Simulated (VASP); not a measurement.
# PbS (Cmcm) in VASP: a series of runs

Aim: see how the results for PbS move with the level of theory and the settings. Levels: r2SCANh, revPBE, PBE. Tasks: single point.

Program: VASP 6.6.1. These are calculated values, not measurements. Logs are shortened: lines on timing, memory, paths and dates and some standing lists are left out, and cuts for length are marked.

## Step 1: The cell of the first run

The structure is orthorhombic, space group Cmcm (No. 63). Conventional cell: a = 4.160 Å, b = 11.983 Å, c = 4.279 Å, α = 90.00°, β = 90.00°, γ = 90.00°. Pb (site symmetry m2m) has 5 S at 2.69 to 2.99 Å within 3.5 Å. S (site symmetry m2m) has 5 Pb at 2.69 to 2.99 Å within 3.5 Å.

## Step 2: Single point, r2SCANh

File POSCAR:

```
PbS
1.0
    2.0799526950     -5.9912968650      0.0000000000
    2.0799526950      5.9912968650      0.0000000000
    0.0000000000      0.0000000000      4.2793209400
Pb S
2 2
Direct
    0.1305633500      0.8694366500      0.2500000000
    0.8694366500      0.1305633500      0.7500000000
    0.3547970900      0.6452029100      0.2500000000
    0.6452029100      0.3547970900      0.7500000000
```

File INCAR.step1:

```
SYSTEM = PbS
PREC = Accurate
ENCUT = 520
EDIFF = 1E-5
ISMEAR = -1
SIGMA = 0.05
LREAL = .FALSE.
LASPH = .TRUE.
NELM = 60
ALGO = Normal
ISIF = 2
LWAVE = .TRUE.
LCHARG = .FALSE.
GGA = PE
NBANDS = 28
KPAR = 4
```

File INCAR.step2:

```
SYSTEM = PbS
PREC = Accurate
ENCUT = 520
EDIFF = 1E-7
ISMEAR = -1
SIGMA = 0.05
LREAL = .FALSE.
LASPH = .TRUE.
NELM = 60
ALGO = Normal
ISIF = 2
LWAVE = .FALSE.
LCHARG = .FALSE.
METAGGA = R2SCAN
LHFCALC = .TRUE.
AEXX = 0.1
LMIXTAU = .TRUE.
PRECFOCK = Normal
ISTART = 1
NBANDS = 28
KPAR = 4
```

File KPOINTS:

```
Automatic mesh
0
G
  4 4 4
  0 0 0
```

Potentials or basis: VASP PAW PBE potentials, release 64 (Pb_d, S).

On the command line:

```
$ cat potpaw_PBE.64/Pb_d/POTCAR potpaw_PBE.64/S/POTCAR > POTCAR
$ cp INCAR.step1 INCAR
$ mpirun -np 4 vasp_std > vasp.out
$ cp INCAR.step2 INCAR
$ mpirun -np 4 vasp_std > vasp.out
```

OUTCAR:

```text
SYSTEM = PbS
   PREC = Accurate
   ENCUT = 520
   EDIFF = 1E-7
   ISMEAR = -1
   LREAL = .FALSE.
   LASPH = .TRUE.
   NELM = 60
   ISIF = 2
   METAGGA = R2SCAN
   LHFCALC = .TRUE.
   AEXX = 0.1
   PRECFOCK = Normal
   ISTART = 1

 ion  position               nearest neighbor table
   1  0.131  0.869  0.250-   3 2.69   4 2.99   4 2.99   4 2.99   4 2.99   2 3.79   2 3.79   2 4.13
                             2 4.13   2 4.13   2 4.13
   2  0.869  0.131  0.750-   4 2.69   3 2.99   3 2.99   3 2.99   3 2.99   1 3.79   1 3.79   1 4.13
                             1 4.13   1 4.13   1 4.13
   3  0.355  0.645  0.250-   1 2.69   2 2.99   2 2.99   2 2.99   2 2.99
   4  0.645  0.355  0.750-   2 2.69   1 2.99   1 2.99   1 2.99   1 2.99

  LATTYP: Found a base centered orthorhombic cell.
 ALAT       =     4.1599053900
 B/A-ratio  =     2.8804966956
 C/A-ratio  =     1.0287063139

  Lattice vectors:

 A1 = (   2.0799526950,  -5.9912968650,   0.0000000000)
 A2 = (   2.0799526950,   5.9912968650,   0.0000000000)
 A3 = (   0.0000000000,   0.0000000000,   4.2793209400)

Analysis of symmetry for initial positions (statically):
=====================================================================
 Subroutine PRICEL returns:
 Original cell was already a primitive cell.

 Routine SETGRP: Setting up the symmetry group for a
 base centered orthorhombic supercell.

 Subroutine GETGRP returns: Found  8 space group operations
 (whereof  4 operations were pure point group operations)
 out of a pool of  8 trial point group operations.

The static configuration has the point symmetry C_2h.
 The point group associated with its full space group is D_2h.

Analysis of symmetry for dynamics (positions and initial velocities):
=====================================================================
 Subroutine PRICEL returns:
 Original cell was already a primitive cell.

 Routine SETGRP: Setting up the symmetry group for a
 base centered orthorhombic supercell.

 Subroutine GETGRP returns: Found  8 space group operations
 (whereof  4 operations were pure point group operations)
 out of a pool of  8 trial point group operations.

The dynamic configuration has the point symmetry C_2h.
 The point group associated with its full space group is D_2h.

 Subroutine INISYM returns: Found  8 space group operations
 (whereof  4 operations are pure point group operations),
 and found     1 'primitive' translations

----------------------------------------------------------------------------------------

                                     Primitive cell

  volume of cell :     106.6545

  direct lattice vectors                    reciprocal lattice vectors
     2.079952695 -5.991296865  0.000000000     0.240390083 -0.083454386  0.000000000
     2.079952695  5.991296865  0.000000000     0.240390083  0.083454386  0.000000000
     0.000000000  0.000000000  4.279320940     0.000000000  0.000000000  0.233681936

  length of vectors
     6.342069168  6.342069168  4.279320940     0.254464195  0.254464195  0.233681936

  position of ions in fractional coordinates (direct lattice)
     0.130563350  0.869436650  0.250000000
     0.869436650  0.130563350  0.750000000
     0.354797090  0.645202910  0.250000000
     0.645202910  0.354797090  0.750000000

  ion indices of the primitive-cell ions
   primitive index   ion index
                 1           1
                 2           2
                 3           3
                 4           4

----------------------------------------------------------------------------------------

 KPOINTS: Automatic mesh

Automatic generation of k-mesh.
 Grid dimensions read from file:
 generate k-points for:    4    4    4

 Generating k-lattice:

  Cartesian coordinates                     Fractional coordinates (reciprocal lattice)
     0.060097521 -0.020863596  0.000000000     0.250000000  0.000000000  0.000000000
     0.060097521  0.020863596  0.000000000     0.000000000  0.250000000  0.000000000
     0.000000000  0.000000000  0.058420484     0.000000000  0.000000000  0.250000000

[... 44 lines left out ...]
   ENCUTFOCK=  -1.0 apply spherical cutoff to Coloumb kernel
   IVDW    =     0    specifies the selected vdW correction
   LEPSILON=     F    determine dielectric tensor
   LRPA    =     F    only Hartree local field effects (RPA)
 non-spin polarized calculation
  energy-cutoff  :      520.00
  volume of cell :      106.65
 maximum number of plane-waves:      2904
  NGX = 36; NGY = 36; NGZ = 24

 number of electron      40.0000007 magnetization

 Free energy of the ion-electron system (eV)
  ---------------------------------------------------
  ext. energy  EPLUGINS =         0.00000000
  ---------------------------------------------------
  free energy    TOTEN  =      -122.19597704 eV

  energy without entropy =     -122.19597704  energy(sigma->0) =     -122.19597704

 E-fermi :   5.3922     XC(G=0):  -9.2419

 val. band max:        4.3563631489   @ k =   0.0000   0.0000   0.5000
 cond. band min:       6.3496824060   @ k =   0.5000   0.5000   0.0000
 fundamental gap:      1.9933192571
 Fermi energy:         5.3921677982

 k-point     1 :       0.0000    0.0000    0.0000
  band No.  band energies     occupation
      1     -13.1307      2.00000
      2     -13.0180      2.00000
      3     -13.0101      2.00000
      4     -12.9985      2.00000
      5     -12.9734      2.00000
      6     -12.9705      2.00000
[... 20 lines left out ...]
     27      11.6324      0.00000
     28      12.4964      0.00000

 k-point     2 :       0.2500   -0.0000    0.0000
  band No.  band energies     occupation
      1     -13.0933      2.00000
      2     -13.0055      2.00000
      3     -13.0012      2.00000
      4     -12.9921      2.00000
      5     -12.9826      2.00000
      6     -12.9773      2.00000
[... 20 lines left out ...]
     27      12.5109      0.00000
     28      13.4265      0.00000

 k-point     3 :       0.5000   -0.0000    0.0000
  band No.  band energies     occupation
      1     -13.0351      2.00000
      2     -13.0254      2.00000
      3     -13.0126      2.00000
      4     -13.0105      2.00000
      5     -12.9745      2.00000
      6     -12.9720      2.00000
[... 523 lines left out ...]
      3     -13.0034      2.00000
      4     -13.0034      2.00000
      5     -12.9728      2.00000
      6     -12.9728      2.00000
[... 20 lines left out ...]
     27      15.0167      0.00000
     28      15.0167      0.00000

 k-point    21 :       0.5000    0.5000    0.5000
  band No.  band energies     occupation
      1     -13.0499      2.00000
      2     -13.0499      2.00000
      3     -12.9979      2.00000
      4     -12.9979      2.00000
      5     -12.9737      2.00000
      6     -12.9737      2.00000
[... 20 lines left out ...]
     27      14.1823      0.00000
     28      14.1823      0.00000

------------------------ aborting loop because EDIFF is reached ----------------------------------------

  FORCE on cell =-STRESS in cart. coord.  units (eV):
  Direction    XX          YY          ZZ          XY          YZ          ZX
  --------------------------------------------------------------------------------------
  -------------------------------------------------------------------------------------
  Total       -0.1832689     -0.5370365     -0.2414746      0.0000000      0.0000000      0.0000000
  in kB       -2.7530882     -8.0674305     -3.6274614      0.0000000      0.0000000      0.0000000
  external PRESSURE =      -4.8159934 kB  Pullay stress =       0.0000000 kB

 VOLUME and BASIS-vectors are now :
 -----------------------------------------------------------------------------
  energy-cutoff  :      520.00
  volume of cell :      106.65
      direct lattice vectors                 reciprocal lattice vectors
     2.079952695 -5.991296865  0.000000000     0.240390083 -0.083454386  0.000000000
     2.079952695  5.991296865  0.000000000     0.240390083  0.083454386  0.000000000
     0.000000000  0.000000000  4.279320940     0.000000000  0.000000000  0.233681936

 POSITION                                       TOTAL-FORCE (eV/Angst)
 -----------------------------------------------------------------------------------
      2.07995      4.42681      1.06983         0.000000     -0.075793      0.000000
      2.07995     -4.42681      3.20949         0.000000      0.075793     -0.000000
      2.07995      1.73991      1.06983         0.000000      0.120663     -0.000000
      2.07995     -1.73991      3.20949         0.000000     -0.120663      0.000000
 -----------------------------------------------------------------------------------
    total drift:                                0.000000     -0.000000     -0.000000

  FREE ENERGIE OF THE ION-ELECTRON SYSTEM (eV)
  ---------------------------------------------------
  free  energy   TOTEN  =      -122.1959770367 eV

  energy  without entropy=     -122.1959770365  energy(sigma->0) =     -122.19597704
```

Run time: 56 min. Hardware: 4 MPI ranks of Intel Xeon Platinum 8259CL at 2.50GHz (Skylake/Cascade Lake), shared host; peak memory 0.36 GiB.

Results:

```yaml
Free_energy: -122.1960 eV
Pressure: -0.5 GPa
Largest_force: 0.121 eV/Å
Band_gap_on_the_k_mesh: 1.99 eV (least direct gap 2.42 eV)
```

Forces on the atoms (eV/Å):
```
Pb   0.000 -0.076  0.000
Pb   0.000  0.076  0.000
S    0.000  0.121  0.000
S    0.000 -0.121  0.000
```

Stress tensor (GPa, compression positive):
```
-0.28  0.00  0.00
 0.00 -0.81  0.00
 0.00  0.00 -0.36
```

Caveat: the PAW data sets were made with another functional, which shifts forces and pressure a little; spin-orbit coupling is left out, which moves the levels of the heavy elements. A k mesh can miss the band edges.

## Step 3: Single point, revPBE

This run uses another cell than the first one, of 27.20 Å³/atom.

File INCAR:

```
  PREC = Accurate
  ENCUT = 520
  EDIFF = 1E-7
  ISMEAR = -1
  SIGMA = 0.05
  LREAL = F
  LASPH = T
  NELM = 100
  ALGO = Normal
  ISIF = 2
  LWAVE = F
  LCHARG = T
  GGA = RE
  LELF = T
  LVHAR = T
  NBANDS = 28
```

File KPOINTS:

```
regular mesh
0
Gamma
  7 7 6
```

File POSCAR:

```
PbS
1.0
    2.0937276176     -6.0309754840      0.0000000000
    2.0937276176      6.0309754840      0.0000000000
    0.0000000000      0.0000000000      4.3076616397
Pb S
2 2
Direct
    0.1305633500      0.8694366500      0.2500000000
    0.8694366500      0.1305633500      0.7500000000
    0.3547970900      0.6452029100      0.2500000000
    0.6452029100      0.3547970900      0.7500000000
```

Potentials or basis: VASP PAW PBE potentials, release 64 (Pb_d, S).

On the command line:

```
$ cat potpaw_PBE.64/Pb_d/POTCAR potpaw_PBE.64/S/POTCAR > POTCAR
$ mpirun -np 1 vasp_std > vasp.out
```

It took 2.2 min on 1 thread of AMD EPYC 9R45 (Zen 5), shared host; peak memory 0.31 GiB.

It converged, with:

| Item | Value |
| --- | --- |
| Free energy | -16.2051 eV |
| Pressure | 1.3 GPa |
| Largest force | 0.051 eV/Å |
| Band gap on the k mesh | 1.36 eV (least direct gap 1.49 eV) |

Forces on the atoms (eV/Å):
```
Pb   0.000 -0.032  0.000
Pb   0.000  0.032  0.000
S    0.000 -0.051  0.000
S    0.000  0.051  0.000
```

Stress tensor (GPa, compression positive):
```
1.17 0.00 0.00
0.00 1.56 0.00
0.00 0.00 1.15
```

Levels at points of the mesh, in eV from the valence-band top:
| k point | band 18 | band 19 | band 20 | band 21 | band 22 | band 23 |
| --- | --- | --- | --- | --- | --- | --- |
| (0.00, 0.00, 0.00) | -1.49 | -1.32 | -0.38 | 4.74 | 4.92 | 4.97 |
| (0.00, 0.00, 0.50) | -0.98 | -0.03 | -0.03 | 1.97 | 1.97 | 2.93 |

Caveat: the PAW data sets were made with another functional, which shifts forces and pressure a little; spin-orbit coupling is left out, which moves the levels of the heavy elements. A k mesh can miss the band edges.

## Step 4: Single point, PBE

This run uses another cell than the first one, of 27.53 Å³/atom.

File INCAR:

```
PREC = Accurate
ENCUT = 520
EDIFF = 1E-6
ISMEAR = -1
SIGMA = 0.05
LREAL = F
LASPH = T
NELM = 100
ALGO = Normal
ISIF = 2
LWAVE = F
LCHARG = F
GGA = PE
NBANDS = 28
```

File KPOINTS:

```
Automatic mesh
0
Gamma
  7 7 6
```

File POSCAR:

```
PbS
1.0
    2.0962613613     -6.1129664981      0.0000000000
    2.0962613613      6.1129664981      0.0000000000
    0.0000000000      0.0000000000      4.2967445561
Pb S
2 2
Direct
    0.1330179471      0.8669820529      0.2500000000
    0.8669820529      0.1330179471      0.7500000000
    0.3544228318      0.6455771682      0.2500000000
    0.6455771682      0.3544228318      0.7500000000
```

On the command line:

```
$ cat potpaw_PBE.64/Pb_d/POTCAR potpaw_PBE.64/S/POTCAR > POTCAR
$ mpirun -np 1 vasp_std > vasp.out
```

Wall time 2 min (1 thread of AMD EPYC 9R45 (Zen 5), shared host); peak memory 0.31 GiB.

Results (log left out):

```
Free energy            : -17.3869 eV
Pressure               : -0.1 GPa
Largest force          : 0.010 eV/Å
Band gap on the k mesh : 1.28 eV (least direct gap 1.41 eV)
```

Forces on the atoms (eV/Å):
```
Pb   0.000 -0.010  0.000
Pb   0.000  0.010  0.000
S    0.000 -0.006  0.000
S    0.000  0.006  0.000
```

Levels at points of the mesh, in eV from the valence-band top:
| k point | band 17 | band 18 | band 19 | band 20 | band 21 | band 22 | band 23 | band 24 |
| --- | --- | --- | --- | --- | --- | --- | --- | --- |
| (0.00, 0.00, 0.00) | -2.25 | -1.50 | -1.35 | -0.38 | 4.68 | 4.83 | 4.97 | 5.66 |
| (0.00, 0.00, 0.50) | -1.00 | -1.00 | -0.04 | -0.04 | 1.90 | 1.90 | 2.88 | 2.88 |

Caveat: spin-orbit coupling is left out, which moves the levels of the heavy elements.

## Step 5: Single point, revPBE

This run uses another cell than the first one, of 27.73 Å³/atom.

File INCAR:

```
SYSTEM = PbS
PREC = Accurate
ENCUT = 520
EDIFF = 1E-6
ISMEAR = -1
SIGMA = 0.05
LREAL = .False.
LASPH = .True.
NELM = 100
ALGO = Normal
ISIF = 2
LWAVE = .False.
LCHARG = .False.
GGA = RE
NBANDS = 28
```

File KPOINTS:

```
regular mesh
0
Gamma
  7 7 6
  0 0 0
```

File POSCAR:

```
PbS
1.0
    2.1073236324     -6.0701387599      0.0000000000
    2.1073236324      6.0701387599      0.0000000000
    0.0000000000      0.0000000000      4.3356342523
Pb S
2 2
Direct
    0.1305633500      0.8694366500      0.2500000000
    0.8694366500      0.1305633500      0.7500000000
    0.3547970900      0.6452029100      0.2500000000
    0.6452029100      0.3547970900      0.7500000000
```

On the command line:

```
$ cat potpaw_PBE.64/Pb_d/POTCAR potpaw_PBE.64/S/POTCAR > POTCAR
$ mpirun -np 1 vasp_std > vasp.out
```

Wall time 2.1 min (1 thread of AMD EPYC 9R45 (Zen 5), shared host); peak memory 0.32 GiB.

It converged, with:

```yaml
Free_energy: -16.2166 eV
Pressure: 0.3 GPa
Largest_force: 0.145 eV/Å
Band_gap_on_the_k_mesh: 1.38 eV (least direct gap 1.49 eV)
```

Forces in eV/Å, atoms in the order of the input:
```
Pb   0.000 -0.145  0.000
Pb   0.000  0.145  0.000
S    0.000  0.018  0.000
S    0.000 -0.018  0.000
```

Stress tensor (GPa, compression positive):
```
0.19 0.00 0.00
0.00 0.60 0.00
0.00 0.00 0.18
```

Levels at points of the mesh, in eV from the valence-band top:
```csv
k point,band 18,band 19,band 20,band 21,band 22,band 23
"(0.00, 0.00, 0.00)",-1.41,-1.25,-0.35,4.69,4.92,4.96
"(0.00, 0.00, 0.50)",-0.92,-0.03,-0.03,1.98,1.98,2.94
```

Caveat: the PAW data sets were made with another functional, which shifts forces and pressure a little; spin-orbit coupling is left out, which moves the levels of the heavy elements. A k mesh can miss the band edges.

## Step 6: Single point, revPBE

This run uses another cell than the first one, of 28.26 Å³/atom.

File INCAR:

```
PREC = Accurate
ENCUT = 520
EDIFF = 1E-6
ISMEAR = -1
SIGMA = 0.05
LREAL = F
LASPH = T
NELM = 60
ALGO = Normal
ISIF = 2
LWAVE = F
LCHARG = F
GGA = RE
NBANDS = 28
```

File KPOINTS:

```
regular mesh
0
Gamma
  7 7 6
```

File POSCAR:

```
PbS
1.0
    2.1207464379     -6.1088031065      0.0000000000
    2.1207464379      6.1088031065      0.0000000000
    0.0000000000      0.0000000000      4.3632505017
Pb S
2 2
Direct
    0.1305633500      0.8694366500      0.2500000000
    0.8694366500      0.1305633500      0.7500000000
    0.3547970900      0.6452029100      0.2500000000
    0.6452029100      0.3547970900      0.7500000000
```

Potentials or basis: VASP PAW PBE potentials, release 64 (Pb_d, S).

On the command line:

```
$ cat potpaw_PBE.64/Pb_d/POTCAR potpaw_PBE.64/S/POTCAR > POTCAR
$ mpirun -np 1 vasp_std > vasp.out
```

It took 2.1 min on 1 thread of AMD EPYC 9R45 (Zen 5), shared host; peak memory 0.32 GiB.

It converged, with:

* Free energy: -16.2158 eV
* Pressure: -0.6 GPa
* Largest force: 0.250 eV/Å
* Band gap on the k mesh: 1.40 eV (least direct gap 1.49 eV)

Forces on the atoms (eV/Å):
```
Pb   0.000 -0.250  0.000
Pb   0.000  0.250  0.000
S    0.000  0.082  0.000
S    0.000 -0.082  0.000
```

Stress tensor (GPa, compression positive):
```
-0.70  0.00  0.00
 0.00 -0.27  0.00
 0.00  0.00 -0.70
```

Levels at points of the mesh, in eV from the valence-band top:
```tsv
k point	band 16	band 17	band 18	band 19	band 20	band 21	band 22	band 23	band 24	band 25
(0.00, 0.00, 0.00)	-2.53	-2.02	-1.35	-1.19	-0.33	4.63	4.87	4.99	5.47	5.70
(0.00, 0.00, 0.50)	-2.34	-0.87	-0.87	-0.04	-0.04	1.98	1.98	2.94	2.94	4.94
```

Caveat: the PAW data sets were made with another functional, which shifts forces and pressure a little; spin-orbit coupling is left out, which moves the levels of the heavy elements. A k mesh can miss the band edges.

## Step 7: The runs side by side

| level | cell | k mesh | grid for exact exchange (PRECFOCK) | share of exact exchange | gap on the mesh (eV) | pressure (GPa) | largest force (eV/Å) |
| --- | --- | --- | --- | --- | --- | --- | --- |
| r2SCANh | a = 6.342, b = 6.342, c = 4.279 Å, angles 90.0, 90.0, 141.7°, 4 atoms, atomic positions A | 4 × 4 × 4 | Normal | 0.1 | 1.99 | -0.5 | 0.12 |
| revPBE | a = 6.384, b = 6.384, c = 4.308 Å, angles 90.0, 90.0, 141.7°, 4 atoms, atomic positions A | 7 × 7 × 6 | - | - | 1.36 | 1.3 | 0.05 |
| PBE | a = 6.462, b = 6.462, c = 4.297 Å, angles 90.0, 90.0, 142.1°, 4 atoms, atomic positions B | 7 × 7 × 6 | - | - | 1.28 | -0.1 | 0.01 |
| revPBE | a = 6.426, b = 6.426, c = 4.336 Å, angles 90.0, 90.0, 141.7°, 4 atoms, atomic positions A | 7 × 7 × 6 | - | - | 1.38 | 0.3 | 0.14 |
| revPBE | a = 6.466, b = 6.466, c = 4.363 Å, angles 90.0, 90.0, 141.7°, 4 atoms, atomic positions A | 7 × 7 × 6 | - | - | 1.40 | -0.6 | 0.25 |

Alike in all rows: task single point; potentials or basis VASP PAW PBE potentials, release 64 (Pb_d, S); no spin polarisation; cutoff (eV) 520; smearing fermi-dirac 0.05 eV.

Caveats: spin-orbit coupling is left out, which moves the levels of the heavy elements; the PAW data sets were made with another functional, which shifts forces and pressure a little (at least some runs).

Absolute energies hang on the potentials; compare differences alone.
